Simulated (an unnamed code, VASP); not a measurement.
**Mg: VASP beside the unnamed code**

```xyz
1
Lattice="0.0000 2.2740 2.2740 2.2740 0.0000 2.2740 2.2740 2.2740 0.0000" Properties=species:S:1:pos:R:3 pbc="T T T"
Mg    0.0000    0.0000    0.0000
```

Alike in both runs: task single point; functional LDA; k mesh 14 × 14 × 14; occupations fermi-dirac, width 0.1 eV; no spin polarisation.

|  | VASP | unnamed code |
| --- | --- | --- |
| version | VASP 6.6.1 | unnamed code |
| potentials or method | VASP PAW LDA potentials, release 64 (Mg), cutoff 520 eV | plane waves (420 eV) with PAW, scalar-relativistic |
| valence electrons in the cell | 2 | 10 |

|  | VASP | unnamed code | unnamed code less VASP |
| --- | --- | --- | --- |
| pressure (GPa) | -2.8 | -2.5 | +0.31 |

LDA's correlation is that of Perdew and Zunger in VASP and of Perdew and Wang (1992) in the unnamed code. VASP's potentials hold 2 valence electrons a cell and the unnamed code's 10, so a difference there can come from the potentials and not from the codes.

Time and hardware:

- unnamed code: 0.75 s of wall time on 2 threads of an Arm Neoverse V1.

Each run was timed once on a host shared with other jobs, which can slow it. A run may also have computed things that aren't shown. The unnamed code was a development build.
